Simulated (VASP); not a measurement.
**Ho4S: single point with PBE**

Crystal: Ho4S.

```xyz
5
Lattice="6.1779 0.0000 0.0000 -3.0890 5.3502 0.0000 0.0000 0.0000 4.9651" Properties=species:S:1:pos:R:3 pbc="T T T"
Ho    3.0890    0.0000    2.4826
Ho   -1.5445    2.6751    2.4826
Ho    1.5445    2.6751    2.4826
Ho    0.0000    0.0000    0.0000
S     0.0000    0.0000    2.4826
```

The cell was generated, and may not be a known phase.

```
Program             : VASP 6.6.1
Task                : single point
Functional          : PBE
Potentials or basis : VASP PAW PBE potentials, release 64 (Ho_3, S), 4f in core
Cutoff              : 500 eV
k mesh              : 4 × 4 × 3
Occupations         : gaussian, width 0.2 eV
Spin                : no spin polarisation
```

- Pressure: 0.4 GPa
- Band gap on the k mesh: zero (bands 21 and 22 overlap by 1.02 eV)

Stress tensor (GPa, compression positive):
```
0.43 0.00 0.00
0.00 0.43 0.00
0.00 0.00 0.21
```

Levels at points of the mesh, in eV from the Fermi level:
```csv
k point,band 18,band 19,band 20,band 21,band 22,band 23,band 24,band 25
"(0.00, 0.00, 0.00)",-1.38,-1.36,-1.36,-0.59,-0.59,-0.17,0.85,1.05
"(0.50, 0.00, 0.00)",-1.72,-0.09,-0.04,0.43,0.53,0.69,0.80,0.91
```

It took 55 s on 1 thread of Intel(R) Xeon(R) Platinum 8175M CPU @ 2.50GHz (Skylake/Cascade Lake), on a shared host, peak memory 0.27 GiB.

Caveat: the k points lie up to 0.42 Å⁻¹ apart, too coarse for converged energies and pressures of a metal; spin-orbit coupling is left out, which moves the levels of the heavy elements; the 4f electrons are frozen in the core, so they carry no moment and show no levels; the run has no spin polarisation. Spin polarisation is off, so any magnetic state and its effect on volume and gap are missing.
